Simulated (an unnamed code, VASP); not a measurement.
**One calculation of BP, two programs**

File INCAR:

```
PREC     = Accurate       # precision mode
ENCUT    = 420            # plane-wave cutoff, eV
EDIFF    = 1E-6           # SCF threshold, eV
ISMEAR   = 0              # smearing method
SIGMA    = 0.04           # smearing width, eV
LREAL    = F              # projectors in reciprocal space
LASPH    = T              # aspherical terms in the spheres
NELM     = 120            # most SCF steps
ALGO     = Normal         # electronic algorithm
ISIF     = 2              # what is computed and relaxed
LWAVE    = F              # write WAVECAR
LCHARG   = F              # write CHGCAR
LDIPOL   = T            
IDIPOL   = 3            
DIPOL    = 0.5 0.5 0.609
GGA      = PE             # functional
NBANDS   = 11             # bands
GGA_COMPAT= F            
NELMDL   = -8
```

Contents of KPOINTS:

```
regular mesh
0
Gamma
  12 12 1
```

The input POSCAR:

```
BP
1.0
    3.1398985199      0.0000000000      0.0000000000
   -1.5699492600      2.7192318836      0.0000000000
    0.0000000000      0.0000000000     18.2000000000
B P
1 1
Direct
    0.0000000000      0.0000000000      0.6091567885
    0.6666666667      0.3333333333      0.6091266668
```

Input for the unnamed code:

```yaml
crystal:
  lattice:
    - [3.1398985199, 0.0, 0.0]
    - [-1.56994926, 2.7192318836, 0.0]
    - [0.0, 0.0, 18.2]
  atoms:
    - { symbol: B, position: [0.0, 0.0, 0.6091567885] }
    - { symbol: P, position: [0.6666666667, 0.3333333333, 0.6091266668] }
basis:
  ecutwfc: 420
kpoints:
  mp_grid: { grid: [12, 12, 1] }
hamiltonian:
  xc: pbe
  pseudopotentials: { kind: paw, paw: { folder: soft_1 } }
scf:
  occupations: { method: gaussian, width: 0.04 }
  n_extra_bands: 6
  max_iter: 160
output:
  forces: true
  eigenvalues: true
  write_density: true
  write_potential: true
  elf: true
  volumetric_format: npy
efield:
  axis: 3
  dipole_correction: true
```

Alike in both runs: task single point; functional PBE; k mesh 12 × 12 × 1; occupations gaussian, width 0.04 eV; no spin polarisation.

|  | VASP | unnamed code |
| --- | --- | --- |
| version | VASP 6.6.1 | unnamed code |
| potentials or method | VASP PAW PBE potentials, release 64 (B, P), cutoff 420 eV | scalar-relativistic, plane waves, PAW |
| valence electrons in the cell | 8 | 8 |

The unnamed code gave:

* gap on the k mesh at the Fermi level (eV): 0.82
* least direct gap on the mesh (eV): 0.82

What did VASP give for the same quantities?

gap on the k mesh at the Fermi level (eV): 0.83; least direct gap on the mesh (eV): 0.83.

With one functional, cell and mesh, what is left measures potentials, basis and numerics. The unnamed code's warnings: xc potential rough in thin density.

How long it took:

|  | unnamed code | VASP |
| --- | --- | --- |
| wall time | 1.1 s | not given |
| run on | 2 threads | 1 core |
| processor | Intel Xeon 6975P-C (Granite Rapids) | Intel Xeon 6975P-C |
| launch command | `dft run input.yaml --threads 2 --pin off --max-ram 5120MiB --backend cpu --events-out ev --progress --plain --runs-dir out` | `mpirun -np 1 vasp_std > vasp.out` |

Each time is that of a single run on a shared host, so it is rough. A run may also have computed things that aren't shown. The unnamed code was a development build.
